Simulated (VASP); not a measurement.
# B3C4 (F-43m) in VASP: single point with PBE

Aim: the single point of B3C4 with PBE.

Everything below comes from runs of VASP 6.6.1. Logs are shortened: lines on timing, memory, paths and dates and some standing lists are left out, and cuts for length are marked.

## (1) The cell of the first run

Symmetry: F-43m, No. 216, cubic system. The conventional cell has a = 6.081 Å, b = 6.081 Å, c = 6.081 Å, α = 90.00°, β = 90.00°, γ = 90.00°. Within 3.3 Å of B (site symmetry -43m) lie 12 C at 2.48 Å and 10 B at 2.63 to 3.04 Å. Within 3.4 Å of B (site symmetry -43m) lie 12 C at 2.61 Å and 8 B at 2.63 Å. B (site symmetry -43m) has 4 C at 1.69 Å within 2.2 Å. Within 2.1 Å of C (site symmetry 3m) lie 3 C at 1.54 Å and 1 B at 1.69 Å.

The cell was generated, and may not be a known phase.

## (2) Single point, PBE

Input file INCAR:

```
SYSTEM = B3C4
PREC     = Accurate       ! precision mode
ENCUT    = 600            ! plane-wave cutoff, eV
EDIFF    = 1E-6           ! SCF threshold, eV
ISMEAR   = 0              ! smearing method
SIGMA    = 0.2            ! smearing width, eV
LREAL    = .FALSE.        ! projectors in reciprocal space
LASPH    = .TRUE.         ! aspherical terms in the spheres
NELM     = 120            ! most SCF steps
ALGO     = Normal         ! electronic algorithm
ISIF     = 2              ! what is computed and relaxed
LWAVE    = .FALSE.        ! write WAVECAR
LCHARG   = .FALSE.        ! write CHGCAR
GGA      = PE             ! functional
NBANDS   = 22             ! bands
GGA_COMPAT= .FALSE.
```

Input file KPOINTS:

```
Automatic mesh
0
G
  4 4 4
  0 0 0
```

Input file POSCAR:

```
B3C4
1.0
    0.0000000000      3.0407339848      3.0407339848
    3.0407339848      0.0000000000      3.0407339848
    3.0407339848      3.0407339848      0.0000000000
B C
3 4
Direct
    0.0000000000      0.0000000000      0.0000000000
    0.2500000000      0.2500000000      0.2500000000
    0.5000000000      0.5000000000      0.5000000000
    0.6603854881      0.6603854881      0.6603854881
    0.6603854881      0.6603854881      0.0188435358
    0.6603854881      0.0188435358      0.6603854881
    0.0188435358      0.6603854881      0.6603854881
```

Potentials or basis: VASP PAW PBE potentials, release 64 (B, C).

On the command line:

```console
> cat potpaw_PBE.64/B/POTCAR potpaw_PBE.64/C/POTCAR > POTCAR
> mpirun -np 1 vasp_std > vasp.out
```

OUTCAR:

```text
SYSTEM = B3C4
   PREC = Accurate
   ENCUT = 600
   EDIFF = 1E-6
   ISMEAR = 0
   LREAL = .FALSE.
   LASPH = .TRUE.
   NELM = 120
   ISIF = 2
   GGA = PE

 ion  position               nearest neighbor table
   1  0.000  0.000  0.000-
   2  0.250  0.250  0.250-
   3  0.500  0.500  0.500-   5 1.69   6 1.69   7 1.69   4 1.69
   4  0.660  0.660  0.660-   5 1.54   6 1.54   7 1.54   3 1.69
   5  0.660  0.660  0.019-   4 1.54   6 1.54   7 1.54   3 1.69
   6  0.660  0.019  0.660-   4 1.54   5 1.54   7 1.54   3 1.69
   7  0.019  0.660  0.660-   4 1.54   5 1.54   6 1.54   3 1.69

  LATTYP: Found a face centered cubic cell.
 ALAT       =     6.0814679696

  Lattice vectors:

 A1 = (   0.0000000000,   3.0407339848,   3.0407339848)
 A2 = (   3.0407339848,   0.0000000000,   3.0407339848)
 A3 = (   3.0407339848,   3.0407339848,   0.0000000000)

Analysis of symmetry for initial positions (statically):
=====================================================================
 Subroutine PRICEL returns:
 Original cell was already a primitive cell.

 Routine SETGRP: Setting up the symmetry group for a
 face centered cubic supercell.

 Subroutine GETGRP returns: Found 24 space group operations
 (whereof 24 operations were pure point group operations)
 out of a pool of 48 trial point group operations.

The static configuration has the point symmetry T_d .

Analysis of symmetry for dynamics (positions and initial velocities):
=====================================================================
 Subroutine PRICEL returns:
 Original cell was already a primitive cell.

 Routine SETGRP: Setting up the symmetry group for a
 face centered cubic supercell.

 Subroutine GETGRP returns: Found 24 space group operations
 (whereof 24 operations were pure point group operations)
 out of a pool of 48 trial point group operations.

The dynamic configuration has the point symmetry T_d .

 Subroutine INISYM returns: Found 24 space group operations
 (whereof 24 operations are pure point group operations),
 and found     1 'primitive' translations

----------------------------------------------------------------------------------------

                                     Primitive cell

  volume of cell :      56.2296

  direct lattice vectors                    reciprocal lattice vectors
     0.000000000  3.040733985  3.040733985    -0.164433983  0.164433983  0.164433983
     3.040733985  0.000000000  3.040733985     0.164433983 -0.164433983  0.164433983
     3.040733985  3.040733985  0.000000000     0.164433983  0.164433983 -0.164433983

  length of vectors
     4.300247241  4.300247241  4.300247241     0.284808013  0.284808013  0.284808013

  position of ions in fractional coordinates (direct lattice)
     0.000000000  0.000000000  0.000000000
     0.250000000  0.250000000  0.250000000
     0.500000000  0.500000000  0.500000000
     0.660385488  0.660385488  0.660385488
     0.660385488  0.660385488  0.018843536
     0.660385488  0.018843536  0.660385488
     0.018843536  0.660385488  0.660385488

  ion indices of the primitive-cell ions
   primitive index   ion index
                 1           1
                 2           2
                 3           3
                 4           4
                 5           5
                 6           6
                 7           7

----------------------------------------------------------------------------------------

 KPOINTS: Automatic mesh

Automatic generation of k-mesh.
 Grid dimensions read from file:
 generate k-points for:    4    4    4

 Generating k-lattice:

  Cartesian coordinates                     Fractional coordinates (reciprocal lattice)
    -0.041108496  0.041108496  0.041108496     0.250000000  0.000000000  0.000000000
     0.041108496 -0.041108496  0.041108496     0.000000000  0.250000000  0.000000000
     0.041108496  0.041108496 -0.041108496     0.000000000  0.000000000  0.250000000

  Length of vectors
     0.071202003  0.071202003  0.071202003

  Shift w.r.t. Gamma in fractional coordinates (k-lattice)
     0.000000000  0.000000000  0.000000000

 Subroutine IBZKPT returns following result:
 ===========================================

 Found      8 irreducible k-points:

 Following reciprocal coordinates:
            Coordinates               Weight
  0.000000  0.000000  0.000000      1.000000
  0.250000  0.000000  0.000000      8.000000
  0.500000  0.000000  0.000000      4.000000
  0.250000  0.250000  0.000000      6.000000
  0.500000  0.250000  0.000000     24.000000
 -0.250000  0.250000  0.000000     12.000000
  0.500000  0.500000  0.000000      3.000000
 -0.250000  0.500000  0.250000      6.000000
   k-points           NKPTS =      8   k-points in BZ     NKDIM =      8   number of bands    NBANDS=     22
   number of dos      NEDOS =    301   number of ions     NIONS =      7
   total plane-waves  NPLWV =  46656
   dimension x,y,z NGX =    36 NGY =   36 NGZ =   36
   dimension x,y,z NGXF=    72 NGYF=   72 NGZF=   72
   ions per type =               3   4
   NGX,Y,Z   is equivalent  to a cutoff of  13.92, 13.92, 13.92 a.u.
   NGXF,Y,Z  is equivalent  to a cutoff of  27.83, 27.83, 27.83 a.u.
 SYSTEM =  B3C4
   PREC   = accura    normal or accurate (medium, high low for compatibility)
   ISTART =      0    job   : 0-new  1-cont  2-samecut
   ICHARG =      2    charge: 1-file 2-atom 10-const
   ISPIN  =      1    spin polarized calculation?
   LNONCOLLINEAR =      F non collinear calculations
   LSORBIT =      F    spin-orbit coupling
   LASPH  =      T    aspherical Exc in radial PAW
   ENCUT  =  600.0 eV  44.10 Ry    6.64 a.u.   8.59  8.59  8.59*2*pi/ulx,y,z
   NELM   =    120;   NELMIN=  2; NELMDL= -5     # of ELM steps
   EDIFF  = 0.1E-05   stopping-criterion for ELM
   LREAL  =      F    real-space projection
   EDIFFG = 0.1E-04   stopping-criterion for IOM
   NSW    =      0    number of steps for IOM
   IBRION =     -1    ionic relax: 0-MD 1-quasi-New 2-CG
   NFREE  =      0    steps in history (QN), initial steepest desc. (CG)
   ISIF   =      2    stress and relaxation
   ISYM   =      2    0-nonsym 1-usesym 2-fastsym
   POTIM  = 0.5000    time-step for ionic-motion
   TEBEG  =    0.0;   TEEND  =   0.0 temperature during run
   PSTRESS=    0.0 pullay stress
   NELECT =      25.0000    total number of electrons
   NUPDOWN=      -1.0000    fix difference up-down
   EMIN   =  10.00;   EMAX   =-10.00  energy-range for DOS
   EFERMI =   0.00;   METHOD = LEGACY
   ISMEAR =     0;   SIGMA  =   0.20  broadening in eV -4-tet -1-fermi 0-gaus
   EFERMI_NEDOS =   21; number of points for ismear=-14 and -15
   IALGO  =     38    algorithm
   IMIX   =      4    mixing-type and parameters
     AMIX     =   0.40;   BMIX     =  1.00
     AMIX_MAG =   1.60;   BMIX_MAG =  1.00
  volume/ion in A,a.u.               =       8.03        54.21
  Fermi-wavevector in a.u.,A,eV,Ry     =   1.249491  2.361195 21.241788  1.561227
  Thomas-Fermi vector in A             =   2.383529
   LORBIT       =      0    0 simple, 1 ext, 2 COOP (PROOUT), +10 PAW based schemes
   GGA     = PE    functional components
   LHFCALC =     F    Hartree Fock is set to
   AEXX    =    0.0000 exact exchange contribution
   IVDW    =     0    specifies the selected vdW correction
   LEPSILON=     F    determine dielectric tensor
   LRPA    =     F    only Hartree local field effects (RPA)
 non-spin polarized calculation
 Gauss-broadening in eV      SIGMA  =   0.20
  energy-cutoff  :      600.00
  volume of cell :       56.23
 maximum number of plane-waves:      1893
 NGX is ok and might be reduce to    36

 number of electron      24.9999999 magnetization

 Free energy of the ion-electron system (eV)
  ---------------------------------------------------
  ext. energy  EPLUGINS =         0.00000000
  ---------------------------------------------------
  free energy    TOTEN  =       -41.46864682 eV

  energy without entropy =      -41.43169088  energy(sigma->0) =      -41.45016885

 E-fermi :   6.6932     XC(G=0): -11.6116

 val. band max:        6.6508541967   @ k =   0.2500   0.2500   0.0000
 cond. band min:       7.2276823679   @ k =   0.5000   0.2500   0.0000
 fundamental gap:      0.5768281712
 Fermi energy:         6.6931668344

 k-point     1 :       0.0000    0.0000    0.0000
  band No.  band energies     occupation
      1     -15.1931      2.00000
      2      -6.2812      2.00000
      3      -3.6179      2.00000
      4      -3.6179      2.00000
      5      -3.6179      2.00000
      6      -0.5833      2.00000
[... 14 lines left out ...]
     21      13.8345      0.00000
     22      15.1159      0.00000

 k-point     2 :       0.2500    0.0000    0.0000
  band No.  band energies     occupation
      1     -15.0697      2.00000
      2      -6.8590      2.00000
      3      -3.8991      2.00000
      4      -3.8991      2.00000
      5      -3.8916      2.00000
      6      -0.2849      2.00000
[... 14 lines left out ...]
     21      13.8888      0.00000
     22      14.3611      0.00000

 k-point     3 :       0.5000    0.0000    0.0000
  band No.  band energies     occupation
      1     -14.9374      2.00000
      2      -7.3525      2.00000
      3      -4.2942      2.00000
      4      -4.1082      2.00000
      5      -4.1082      2.00000
      6      -0.1308      2.00000
[... 14 lines left out ...]
     21      12.8059      0.00000
     22      13.9441      0.00000

 k-point     4 :       0.2500    0.2500    0.0000
  band No.  band energies     occupation
      1     -15.0298      2.00000
      2      -6.8765      2.00000
      3      -4.4476      2.00000
      4      -4.4476      2.00000
      5      -2.7131      2.00000
      6      -1.9135      2.00000
[... 14 lines left out ...]
     21      13.1270      0.00000
     22      14.8148      0.00000

 k-point     5 :       0.5000    0.2500    0.0000
  band No.  band energies     occupation
      1     -14.8987      2.00000
      2      -7.1047      2.00000
      3      -5.4812      2.00000
      4      -4.6201      2.00000
      5      -2.7297      2.00000
      6      -1.0580      2.00000
[... 14 lines left out ...]
     21      12.8529      0.00000
     22      13.0696      0.00000

 k-point     6 :      -0.2500    0.2500    0.0000
  band No.  band energies     occupation
      1     -14.9415      2.00000
      2      -7.0460      2.00000
      3      -5.4958      2.00000
      4      -4.1528      2.00000
      5      -2.9137      2.00000
      6      -0.3866      2.00000
[... 14 lines left out ...]
     21      13.2981      0.00000
     22      13.4557      0.00000

 k-point     7 :       0.5000    0.5000    0.0000
  band No.  band energies     occupation
      1     -14.8578      2.00000
      2      -7.1940      2.00000
      3      -4.9975      2.00000
      4      -4.9975      2.00000
      5      -2.9648      2.00000
      6      -2.4811      2.00000
[... 14 lines left out ...]
     21      11.5533      0.00000
     22      13.1749      0.00000

 k-point     8 :      -0.2500    0.5000    0.2500
  band No.  band energies     occupation
      1     -14.8557      2.00000
      2      -6.9420      2.00000
      3      -5.7293      2.00000
      4      -5.3465      2.00000
      5      -1.7380      2.00000
      6      -1.0676      2.00000
[... 14 lines left out ...]
     21      12.6860      0.00000
     22      13.5410      0.00000

------------------------ aborting loop because EDIFF is reached ----------------------------------------

  FORCE on cell =-STRESS in cart. coord.  units (eV):
  Direction    XX          YY          ZZ          XY          YZ          ZX
  --------------------------------------------------------------------------------------
  -------------------------------------------------------------------------------------
  Total        0.0506866      0.0506866      0.0506866      0.0000000     -0.0000000      0.0000000
  in kB        1.4442365      1.4442365      1.4442365      0.0000000     -0.0000000      0.0000000
  external PRESSURE =       1.4442365 kB  Pullay stress =       0.0000000 kB

 VOLUME and BASIS-vectors are now :
 -----------------------------------------------------------------------------
  energy-cutoff  :      600.00
  volume of cell :       56.23
      direct lattice vectors                 reciprocal lattice vectors
     0.000000000  3.040733985  3.040733985    -0.164433983  0.164433983  0.164433983
     3.040733985  0.000000000  3.040733985     0.164433983 -0.164433983  0.164433983
     3.040733985  3.040733985  0.000000000     0.164433983  0.164433983 -0.164433983

 POSITION                                       TOTAL-FORCE (eV/Angst)
 -----------------------------------------------------------------------------------
      0.00000      0.00000      0.00000         0.000000      0.000000      0.000000
      1.52037      1.52037      1.52037         0.000000      0.000000      0.000000
      3.04073      3.04073      3.04073         0.000000      0.000000      0.000000
      4.01611      4.01611      4.01611        -0.068285     -0.068285     -0.068285
      2.06535      2.06535      4.01611         0.068285      0.068285     -0.068285
      2.06535      4.01611      2.06535         0.068285     -0.068285      0.068285
      4.01611      2.06535      2.06535        -0.068285      0.068285      0.068285
 -----------------------------------------------------------------------------------
    total drift:                               -0.000000     -0.000000     -0.000000

  FREE ENERGIE OF THE ION-ELECTRON SYSTEM (eV)
  ---------------------------------------------------
  free  energy   TOTEN  =       -41.4686468168 eV

  energy  without entropy=      -41.4316908845  energy(sigma->0) =      -41.45016885
```

It took 14 s on 1 thread of Intel Xeon 8481C, shared host; peak memory 0.19 GiB.

Results:

| Quantity | Value |
| --- | --- |
| Free energy | -41.4686 eV |
| Pressure | 0.1 GPa |
| Largest force | 0.118 eV/Å |
| Band gap on the k mesh | zero (an odd number of electrons rules out a gap without spin polarisation) |

Forces on the atoms (eV/Å):
```
B    0.000  0.000  0.000
B    0.000  0.000  0.000
B    0.000  0.000  0.000
C   -0.068 -0.068 -0.068
C    0.068  0.068 -0.068
C    0.068 -0.068  0.068
C   -0.068  0.068  0.068
```

Caveat: the k points lie up to 0.45 Å⁻¹ apart, too coarse for converged energies and pressures of a metal; an odd number of electrons without spin polarisation forces a metal; a magnetic or distorted state may lie lower.

The gap in the log of VASP goes by the Fermi energy; the results here count the filled bands.